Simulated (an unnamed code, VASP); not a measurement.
## One calculation of Ir, two programs

Contents of INCAR:

```
PREC = Accurate
ENCUT = 520
EDIFF = 1E-7
ISMEAR = 0
SIGMA = 0.15
LREAL = F
LASPH = T
NELM = 100
ALGO = Fast
ISIF = 2
LWAVE = F
LCHARG = F
GGA = CA
NBANDS = 10
```

Contents of KPOINTS:

```
regular mesh
0
Gamma
  22 22 22
```

Contents of POSCAR:

```
Ir
1.0
    0.0000000000      2.1120119204      1.5508503532
    2.1120119204      0.0000000000      1.5508503532
    2.1120119204      2.1120119204      0.0000000000
Ir
1
Direct
    0.0000000000      0.0000000000      0.0000000000
```

Input for the unnamed code:

```yaml
crystal:
  lattice:
    - [0.0, 2.1120119204, 1.5508503532]
    - [2.1120119204, 0.0, 1.5508503532]
    - [2.1120119204, 2.1120119204, 0.0]
  atoms:
    - { symbol: Ir, position: [0.0, 0.0, 0.0] }
basis:
  ecutwfc: 420
kpoints:
  mp_grid: { grid: [22, 22, 22] }
hamiltonian:
  xc: lda
  pseudopotentials: { kind: paw, paw: { folder: soft_1 } }
scf:
  occupations: { method: gaussian, width: 0.15 }
output:
  forces: true
  stress: true
  eigenvalues: true
```

Alike in both runs: task single point; functional LDA; k mesh 22 × 22 × 22; occupations gaussian, width 0.15 eV; no spin polarisation.

|  | VASP | unnamed code |
| --- | --- | --- |
| version | VASP 6.6.1 | unnamed code |
| potentials or method | VASP PAW LDA potentials, release 64 (Ir), cutoff 520 eV | scalar-relativistic, plane waves, PAW |
| valence electrons in the cell | 9 | 17 |

The unnamed code gave:

| Quantity | Value |
| --- | --- |
| gap on the k mesh at the Fermi level (eV) | none |
| pressure (GPa) | 12.9 |
| traceless stress, the component that is largest in VASP (GPa) | 17.77 |

Q: Estimate VASP's values.

A: gap on the k mesh at the Fermi level (eV): none; pressure (GPa): 15.7; traceless stress, the component that is largest in VASP (GPa): 17.35.

LDA's correlation is that of Perdew and Zunger in VASP and of Perdew and Wang (1992) in the unnamed code. A gap of «none» marks a metal or a gap that the smearing closes. VASP's potentials hold 9 valence electrons a cell and the unnamed code's 17, so a difference there can come from the potentials and not from the codes.

Neither program's run includes spin-orbit coupling.

Time and hardware:

|  | unnamed code | VASP |
| --- | --- | --- |
| wall time | 9.1 s | not given |
| run on | 1 thread | 1 core |
| processor | Intel Xeon Platinum 8223CL (Skylake/Cascade Lake) | Intel Xeon 6975P-C (Granite Rapids) |
| launch command | `dft run input.yaml --threads 1 --pin off --max-ram 2048MiB --backend cpu --events-out ev --progress --plain --runs-dir out` | `mpirun -np 1 vasp_std > vasp.out` |

Each run was timed once on a host shared with other jobs, which can slow it. A run may also have computed things that aren't shown. The unnamed code was a development build.
